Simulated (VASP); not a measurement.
# CoC18 in VASP: single point with PBE

Aim: the single point of CoC18 with PBE.

All numbers are computed with VASP 6.6.1; they aren't measurements. Logs are shortened: lines on timing, memory, paths and dates and some standing lists are left out, and cuts for length are marked.

### 1 The cell of the first run

The cell holds a slab with vacuum, 19 atoms: a = 7.398 Å, b = 7.398 Å, c = 11.000 Å, α = 90.00°, β = 90.00°, γ = 120.00°.

### 2 Single point, PBE, collinear spin, ferromagnetic start

INCAR reads:

```
PREC = Accurate
ENCUT = 520
EDIFF = 1E-6
ISMEAR = -1
SIGMA = 0.02
LREAL = Auto
LASPH = True
NELM = 150
ALGO = Normal
ISIF = 2
LWAVE = False
LCHARG = False
ISPIN = 2
MAGMOM = 0 0 0 0 0 0 0 0 0 0 0 0 0 0 0 0 0 0 1
LORBIT = 11
LMAXMIX = 4
GGA = PE
NBANDS = 60
```

KPOINTS reads:

```
Automatic mesh
0
Gamma
  2 2 1
```

POSCAR reads:

```
CoC18
1.0
    7.3980000000      0.0000000000      0.0000000000
   -3.6990000000      6.4068560000      0.0000000000
    0.0000000000      0.0000000000     11.0000000000
C Co
18 1
Direct
   -0.0014584810     -0.0037811039      0.0929110591
    0.2194107726      0.1054327724      0.0928077202
   -0.0038549363      0.3287761003      0.0931776334
    0.2190196903      0.4401527231      0.0908485505
   -0.0013905601      0.6638301397      0.0933249538
    0.2194976933      0.7754846814      0.0931784397
    0.3310661395     -0.0037810955      0.0929110235
    0.5544536092      0.1080447457      0.0929106451
    0.3306845902      0.3279803981      0.0907463228
    0.5545218238      0.4401527093      0.0908485196
    0.3309969746      0.6641077233      0.0908487960
    0.5548343670      0.7762799756      0.0907471324
    0.6661098946     -0.0011689776      0.0928089517
    0.8869799050      0.1080447465      0.0929106822
    0.6660198062      0.3287761144      0.0931775870
    0.8869103256      0.4404318842      0.0933253615
    0.6664994846      0.6641076925      0.0908488549
    0.8893757335      0.7754846605      0.0931784838
    0.4427682673      0.5521481101      0.2312166827
```

Potentials or basis: VASP PAW PBE potentials, release 64 (C, Co).

Started as:

```sh
> cat potpaw_PBE.64/C/POTCAR potpaw_PBE.64/Co/POTCAR > POTCAR
> mpirun -np 1 vasp_std > vasp.out
```

OUTCAR:

```text
PREC = Accurate
   ENCUT = 520
   EDIFF = 1E-6
   ISMEAR = -1
   LREAL = Auto
   LASPH = True
   NELM = 150
   ISIF = 2
   ISPIN = 2
   LORBIT = 11
   GGA = PE

 ion  position               nearest neighbor table
   1  0.999  0.996  0.093-  18 1.41   2 1.42  14 1.43
   2  0.219  0.105  0.093-   7 1.42   1 1.42   9 1.43
   3  0.996  0.329  0.093-  14 1.41  16 1.42   4 1.43
   4  0.219  0.440  0.091-   3 1.43   9 1.43  11 1.43  19 2.11
   5  0.999  0.664  0.093-  18 1.42   6 1.42  16 1.43
   6  0.219  0.775  0.093-   7 1.41   5 1.42  11 1.43
   7  0.331  0.996  0.093-   6 1.41   2 1.42   8 1.43
   8  0.554  0.108  0.093-  15 1.41  13 1.42   7 1.43
   9  0.331  0.328  0.091-   2 1.43   4 1.43  10 1.43  19 2.11
  10  0.555  0.440  0.091-  15 1.43   9 1.43  17 1.43  19 2.11
  11  0.331  0.664  0.091-   6 1.43  12 1.43   4 1.43  19 2.11
  12  0.555  0.776  0.091-  13 1.43  11 1.43  17 1.43  19 2.11
  13  0.666  0.999  0.093-   8 1.42  14 1.42  12 1.43
  14  0.887  0.108  0.093-   3 1.41  13 1.42   1 1.43
  15  0.666  0.329  0.093-   8 1.41  16 1.42  10 1.43
  16  0.887  0.440  0.093-  15 1.42   3 1.42   5 1.43
  17  0.666  0.664  0.091-  18 1.43  12 1.43  10 1.43  19 2.11
  18  0.889  0.775  0.093-   1 1.41   5 1.42  17 1.43
  19  0.443  0.552  0.231-  11 2.11  17 2.11   4 2.11  10 2.11  12 2.11   9 2.11

  LATTYP: Found a hexagonal cell.
 ALAT       =     7.3980000000
 C/A-ratio  =     1.4868883482

  Lattice vectors:

 A1 = (   7.3980000000,   0.0000000000,   0.0000000000)
 A2 = (  -3.6990000000,   6.4068560000,   0.0000000000)
 A3 = (   0.0000000000,   0.0000000000,  11.0000000000)

Analysis of symmetry for initial positions (statically):
=====================================================================
 Subroutine PRICEL returns:
 Original cell was already a primitive cell.

 Routine SETGRP: Setting up the symmetry group for a
 hexagonal supercell.

 Subroutine GETGRP returns: Found  2 space group operations
 (whereof  1 operations were pure point group operations)
 out of a pool of 24 trial point group operations.

The static configuration has the point symmetry C_1 .
 The point group associated with its full space group is C_1h.

Analysis of symmetry for dynamics (positions and initial velocities):
=====================================================================
 Subroutine PRICEL returns:
 Original cell was already a primitive cell.

 Routine SETGRP: Setting up the symmetry group for a
 hexagonal supercell.

[... 171 lines left out ...]

 Free energy of the ion-electron system (eV)
  ---------------------------------------------------
  ext. energy  EPLUGINS =         0.00000000
  ---------------------------------------------------
  free energy    TOTEN  =      -168.96856049 eV

  energy without entropy =     -168.95815421  energy(sigma->0) =     -168.96335735

 E-fermi :  -0.4545     XC(G=0):  -4.2655

 val. band max:       -0.4874746607   @ k =   0.0000   0.0000   0.0000
 cond. band min:      -0.4504968337   @ k =   0.0000   0.5000   0.0000
 fundamental gap:      0.0369778271
 Fermi energy:        -0.4544936711

 spin component 1

 k-point     1 :       0.0000    0.0000    0.0000
  band No.  band energies     occupation
      1     -20.4934      1.00000
      2     -18.1910      1.00000
      3     -17.9495      1.00000
      4     -17.9477      1.00000
      5     -17.7609      1.00000
      6     -17.7015      1.00000
[... 154 lines left out ...]
     51       4.0232      0.00000
     52       4.2376      0.00000
 Fermi energy:        -0.4544936711

 spin component 2

 k-point     1 :       0.0000    0.0000    0.0000
  band No.  band energies     occupation
      1     -20.4659      1.00000
      2     -18.1699      1.00000
      3     -17.9200      1.00000
      4     -17.9165      1.00000
      5     -17.7327      1.00000
      6     -17.6686      1.00000
[... 154 lines left out ...]
     51       4.0756      0.00000
     52       4.3103      0.00000
 [bands above 52 left out]

------------------------ aborting loop because EDIFF is reached ----------------------------------------

  FORCE on cell =-STRESS in cart. coord.  units (eV):
  Direction    XX          YY          ZZ          XY          YZ          ZX
  --------------------------------------------------------------------------------------
  -------------------------------------------------------------------------------------
  Total        7.4327813      7.5368198     -0.1112876      0.0000000     -0.0045173      0.0000000
  in kB       22.8407291     23.1604366     -0.3419836      0.0000000     -0.0138816      0.0000000
  external PRESSURE =      15.2197273 kB  Pullay stress =       0.0000000 kB

 VOLUME and BASIS-vectors are now :
 -----------------------------------------------------------------------------
  energy-cutoff  :      520.00
  volume of cell :      521.38
      direct lattice vectors                 reciprocal lattice vectors
     7.398000000  0.000000000  0.000000000     0.135171668  0.078041398  0.000000000
    -3.699000000  6.406856000  0.000000000     0.000000000  0.156082796  0.000000000
     0.000000000  0.000000000 11.000000000     0.000000000  0.000000000  0.090909091

 POSITION                                       TOTAL-FORCE (eV/Angst)
 -----------------------------------------------------------------------------------
      3.70220      6.38263      1.02202         0.007448      0.000034      0.000396
      1.23321      0.67549      1.02088         0.000000     -0.011699      0.005665
      6.15334      2.10642      1.02495        -0.005022      0.007661     -0.000795
     -0.00782      2.82000      0.99933        -0.004364      0.001592     -0.004372
      4.93220      4.25306      1.02657         0.000000      0.002921     -0.001312
     -1.24467      4.96842      1.02496        -0.001852     -0.006813     -0.002710
[... 11 lines left out ...]
      3.71108      4.96842      1.02496         0.001852     -0.006813     -0.002710
      1.23320      3.53753      2.54338         0.000000      0.000234      0.028997
 -----------------------------------------------------------------------------------
    total drift:                               -0.004322     -0.014120     -0.010630

  FREE ENERGIE OF THE ION-ELECTRON SYSTEM (eV)
  ---------------------------------------------------
  free  energy   TOTEN  =      -168.9685604870 eV

  energy  without entropy=     -168.9581542113  energy(sigma->0) =     -168.96335735

 total charge

# of ion       s       p       d       tot
------------------------------------------
    1        0.862   1.797   0.000   2.659
    2        0.863   1.802   0.000   2.665
    3        0.863   1.801   0.000   2.664
    4        0.856   1.792   0.000   2.648
    5        0.862   1.797   0.000   2.659
    6        0.863   1.801   0.000   2.664
[... 11 lines left out ...]
   18        0.863   1.801   0.000   2.664
   19        0.256   0.323   7.627   8.207
--------------------------------------------------
tot         15.742  32.665   7.627  56.035

 magnetization (x)

# of ion       s       p       d       tot
------------------------------------------
    1        0.000   0.013   0.000   0.014
    2        0.001   0.013   0.000   0.014
    3        0.001   0.014   0.000   0.014
    4        0.001   0.008   0.000   0.009
    5        0.001   0.014   0.000   0.014
    6        0.001   0.014   0.000   0.014
[... 11 lines left out ...]
   18        0.001   0.014   0.000   0.014
   19        0.005   0.037   1.340   1.381
--------------------------------------------------
tot          0.017   0.246   1.340   1.603
```

stdout:

```text
POSCAR found type information on POSCAR C Co
 POSCAR found :  2 types and      19 ions
 scaLAPACK will be used
 LDA part: xc-table for (Slater+PW92), standard interpolation
 POSCAR, INCAR and KPOINTS ok, starting setup
 FFT: planning ... GRIDC
 FFT: planning ... GRID_SOFT
 FFT: planning ... GRID
 WAVECAR not read
 entering main loop
```

Wall time 12 min (1 thread of Intel Xeon Platinum 8259CL at 2.50GHz (Skylake/Cascade Lake), shared host); peak memory 0.79 GiB.

What came out:

```
Free energy                                           : -168.9686 eV
Largest force                                         : 0.029 eV/Å
Net moment                                            : 1.86 μB per cell
Site moments                                          : C +0.01; Co +1.38 μB
Valence electrons inside the program's atomic spheres : C 2.66, 2.67, 2.65 (each value once); Co 8.21
```

Forces in eV/Å, atoms in the order of the input:
```
C    0.007  0.000  0.000
C    0.000 -0.012  0.006
C   -0.005  0.008 -0.001
C   -0.004  0.002 -0.004
C    0.000  0.003 -0.001
C   -0.002 -0.007 -0.003
C   -0.007  0.000  0.000
C    0.010  0.000  0.002
C    0.000  0.022 -0.011
C    0.004  0.002 -0.004
C   -0.004 -0.007 -0.001
C    0.000 -0.014 -0.014
C    0.000  0.013  0.005
C   -0.010  0.000  0.002
C    0.005  0.008 -0.001
C    0.000 -0.005 -0.002
C    0.004 -0.007 -0.001
C    0.002 -0.007 -0.003
Co   0.000  0.000  0.029
```

Caveat: the k points lie up to 0.49 Å⁻¹ apart; there is no dipole correction, which matters where the two faces differ.
